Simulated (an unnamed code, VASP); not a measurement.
Si2N in VASP and in the unnamed code

The input INCAR:

```
SYSTEM = Si2N
ALGO     = Normal         ! electronic algorithm
EDIFF    = 1E-6           ! SCF threshold, eV
EDIFFG   = -0.05          ! ionic threshold
ENCUT    = 600            ! plane-wave cutoff, eV
GGA      = PS             ! functional
IBRION   = 2              ! ionic algorithm
ISIF     = 3              ! what is computed and relaxed
ISMEAR   = 0              ! smearing method
LASPH    = .True.         ! aspherical terms in the spheres
LCHARG   = .False.        ! write CHGCAR
LREAL    = .False.        ! projectors in reciprocal space
LWAVE    = .False.        ! write WAVECAR
NELM     = 60             ! most SCF steps
NSW      = 80             ! ionic steps
PREC     = Accurate       ! precision mode
SIGMA    = 0.1            ! smearing width, eV
```

Contents of KPOINTS:

```
k-points
0
Gamma
  6 6 8
  0 0 0
```

Contents of POSCAR:

```
Si2N
1.0
    4.1706435947      0.0000000000      0.0000000000
    0.0000000000      4.1706435947      0.0000000000
    0.0000000000      0.0000000000      2.5418639371
Si N
4 2
Direct
    0.2954633019      0.2954633019      0.0000000000
    0.7045366981      0.7045366981      0.0000000000
    0.7954633019      0.2045366981      0.5000000000
    0.2045366981      0.7954633019      0.5000000000
    0.0000000000      0.0000000000      0.0000000000
    0.5000000000      0.5000000000      0.5000000000
```

Input for the unnamed code:

```yaml
crystal:
  lattice:
    - [4.1706435947, 0.0, 0.0]
    - [0.0, 4.1706435947, 0.0]
    - [0.0, 0.0, 2.5418639371]
  atoms:
    - { symbol: Si, position: [0.2954633019, 0.2954633019, 0.0] }
    - { symbol: Si, position: [0.7045366981, 0.7045366981, 0.0] }
    - { symbol: Si, position: [0.7954633019, 0.2045366981, 0.5] }
    - { symbol: Si, position: [0.2045366981, 0.7954633019, 0.5] }
    - { symbol: "N", position: [0.0, 0.0, 0.0] }
    - { symbol: "N", position: [0.5, 0.5, 0.5] }
basis:
  ecutwfc: 420
kpoints:
  mp_grid: { grid: [6, 6, 8] }
hamiltonian:
  xc: pbesol
scf:
  occupations: { method: gaussian, width: 0.1 }
output:
  forces: true
  stress: true
  eigenvalues: true
relax:
  adjacent_minimum: "off"
  f_tol: 0.05
  max_steps: 60
  cell: { stress_tol: 0.5 }
```

Alike in both runs: task relaxation of cell and atoms; functional PBEsol; k mesh 6 × 6 × 8; occupations gaussian, width 0.1 eV; no spin polarisation.

```csv
,VASP,unnamed code
version,VASP 6.6.1,unnamed code
potentials or method,"VASP PAW PBE potentials, release 64 (Si, N), cutoff 600 eV","scalar-relativistic, plane waves, PAW"
valence electrons in the cell,26,26
```

The unnamed code gave:

```
gap on the k mesh at the Fermi level, each at its own relaxed structure (eV) : none
relaxed volume (Å³/atom)                                                     : 17.36
relaxed cell length with the largest relative difference (Å)                 : 6.382
```

Question: Which values does VASP return?

Answer: gap on the k mesh at the Fermi level, each at its own relaxed structure (eV): none; relaxed volume (Å³/atom): 14.74; relaxed cell length with the largest relative difference (Å): 5.894.

VASP's potentials were made for PBE, not for PBEsol. A gap of «none» marks a metal or a gap that the smearing closes. One of these differences is far larger than is usual between the two programs; its cause wasn't traced.

Noted on VASP's run: the volume moved by over 15 %.

Cost of the runs:

- unnamed code: 86 s of wall time on 1 thread of an Arm Neoverse V2, started by `dft run input.yaml --threads 1 --pin off --max-ram 2560MiB --backend cpu --events-out ev --progress --plain --runs-dir out`.

Each time is that of a single run on a host shared with other jobs, which can slow it. The unnamed code's time covers its whole relaxation, of 24 steps. The unnamed code was a development build.
